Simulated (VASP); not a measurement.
## P: relaxation of cell and atoms with PBE+D3(BJ)

The system is P.

```
CELL_PARAMETERS angstrom
1.65820 -5.24200 0.00000
1.65820 5.24200 0.00000
0.00000 0.00000 4.37930
ATOMIC_POSITIONS crystal
P 0.89838 0.10162 0.08068
P 0.60162 0.39838 0.58068
P 0.10162 0.89838 0.91932
P 0.39838 0.60162 0.41932
```

| Item | Value |
| --- | --- |
| Program | VASP 6.6.1 |
| Task | relaxation of cell and atoms |
| Functional | PBE |
| Dispersion | D3(BJ) |
| Potentials or basis | VASP PAW PBE potentials, release 64 (P) |
| Cutoff | 600 eV |
| k mesh | 8 × 8 × 6 |
| Occupations | fermi-dirac, width 0.02 eV |
| Spin | no spin polarisation |
| Dipole correction | no |
| Further INCAR settings | ALGO = Normal; EDIFF = 1e-06; IBRION = 2; EDIFFG = -0.005; NSW = 80; ISIF = 3 |

The relaxed volume is 17.63 Å³/atom. The relaxed cell is a = 5.344 Å, b = 5.344 Å, c = 4.186 Å, α = 90.00°, β = 90.00°, γ = 143.86°. The space group after relaxing (to 0.1 Å) is Cmce (No. 64). The energy gained by relaxing is 8.2 meV/atom. The ionic steps are 20, the pressure after relaxing is 0.0 GPa and the band gap on the k mesh is zero (bands 10 and 11 overlap by 0.25 eV). The dispersion energy per atom is -0.398 eV.

Forces in eV/Å, atoms in the order of the input:
```
P    0.000  0.001 -0.003
P    0.000 -0.001 -0.003
P    0.000 -0.001  0.003
P    0.000  0.001  0.003
```

The path:
```tsv
step	energy change (eV)	largest force (eV/Å)	pressure (GPa)	volume (Å³)
1	0.0000	0.0688	-1.39	76.13
2	-0.0076	0.2213	0.40	74.32
3	-0.0079	0.1949	0.11	74.59
4	-0.0145	0.1162	0.03	73.94
5	-0.0199	0.1702	-0.20	72.32
6	-0.0234	0.1481	-0.14	71.85
7	-0.0290	0.1018	0.04	70.67
8	-0.0248	0.1046	0.63	68.33
9	-0.0301	0.0764	0.20	69.97
10	-0.0318	0.0429	0.11	70.22
11	-0.0326	0.0113	-0.01	70.61
12	-0.0326	0.0067	0.01	70.55
13	-0.0326	0.0072	0.02	70.57
14	-0.0326	0.0092	0.00	70.59
15	-0.0326	0.0053	-0.02	70.59
16	-0.0326	0.0063	-0.06	70.58
17	-0.0326	0.0054	-0.04	70.56
18	-0.0326	0.0034	0.01	70.51
19	-0.0326	0.0017	0.01	70.51
20	-0.0326	0.0029	0.01	70.51
```

Final structure:
```yaml
crystal:
  lattice:
    - [1.65763, -5.08033, 0.00000]
    - [1.65763, 5.08033, 0.00000]
    - [0.00000, 0.00000, 4.18622]
  atoms:
    - { symbol: P, position: [0.89374, 0.10626, 0.07298] }
    - { symbol: P, position: [0.60626, 0.39374, 0.57298] }
    - { symbol: P, position: [0.10626, 0.89374, 0.92702] }
    - { symbol: P, position: [0.39374, 0.60626, 0.42702] }
```

Levels at points of the mesh, in eV from the Fermi level:
```tsv
k point	band 6	band 7	band 8	band 9	band 10	band 11	band 12	band 13	band 14
(0.00, 0.00, 0.00)	-4.32	-4.12	-2.92	-2.70	-1.47	0.94	1.19	1.85	3.36
(0.50, 0.00, 0.00)	-5.12	-3.29	-3.29	-2.73	-2.73	0.77	0.77	1.03	1.03
(0.50, 0.50, 0.00)	-5.36	-4.41	-2.21	-1.82	-0.35	0.43	0.60	2.42	3.07
(0.00, 0.00, 0.50)	-5.21	-3.15	-3.15	-0.97	-0.97	1.43	1.43	2.21	2.21
(0.50, 0.00, 0.50)	-5.93	-5.82	-5.82	-2.13	-2.13	1.57	1.57	4.60	4.60
(0.50, 0.50, 0.50)	-3.23	-2.46	-2.46	-1.33	-1.33	1.31	1.31	2.69	2.69
```

It took 18 min on 1 thread of Intel(R) Xeon(R) Platinum 8259CL CPU @ 2.50GHz (Skylake/Cascade Lake), with other jobs on the host, peak memory 0.33 GiB.
